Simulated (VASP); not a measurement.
Write the native input for VASP 6.6.1 that does the following.

```
Task                   : single point
Functional             : PBE
Potentials or basis    : VASP PAW PBE potentials, release 64 (Mg_sv, F)
Cutoff                 : 840 eV
k mesh                 : 6 × 6 × 10
Occupations            : gaussian, width 0.05 eV
Spin                   : no spin polarisation
Dipole correction      : no
Further INCAR settings : ALGO = Normal; EDIFF = 1e-06; NBANDS = 33
```

The structure of MgF2 lies in POSCAR:

```
MgF2
1.0
    4.6282104075      0.0000000000      0.0000000000
    0.0000000000      4.6282104075      0.0000000000
    0.0000000000      0.0000000000      3.0590463488
Mg F
2 4
Direct
    0.0000000000      0.0000000000      0.0000000000
    0.5000000000      0.5000000000      0.5000000000
    0.3028077832      0.3028077832      0.0000000000
    0.1971922168      0.8028077832      0.5000000000
    0.6971922168      0.6971922168      0.0000000000
    0.8028077832      0.1971922168      0.5000000000
```

These files were run (other wordings do the same):

INCAR

```
SYSTEM = MgF2
ALGO = Normal
EDIFF = 1E-6
ENCUT = 840
GGA = PE
GGA_COMPAT = .False.
ISIF = 2
ISMEAR = 0
LASPH = .True.
LCHARG = .True.
LELF = .True.
LREAL = .False.
LVHAR = .True.
LWAVE = .False.
NBANDS = 33
NELM = 120
PREC = Accurate
SIGMA = 0.05
```

KPOINTS

```
k-points
0
Gamma
  6 6 10
  0 0 0
```

Potentials or basis: VASP PAW PBE potentials, release 64 (Mg_sv, F).

Command:

```sh
$ cat potpaw_PBE.64/Mg_sv/POTCAR potpaw_PBE.64/F/POTCAR > POTCAR
$ mpirun -np 1 vasp_std > vasp.out
```

Results of the run:

- Pressure: 4.1 GPa
- Largest force: 0.008 eV/Å
- Band gap on the k mesh: 7.09 eV

Caveat: the cell stands under pressure.

Run time: 3.7 min on 1 thread of AMD EPYC 7R43 64-Core Processor (Zen 3), on a shared host, peak memory 0.32 GiB.
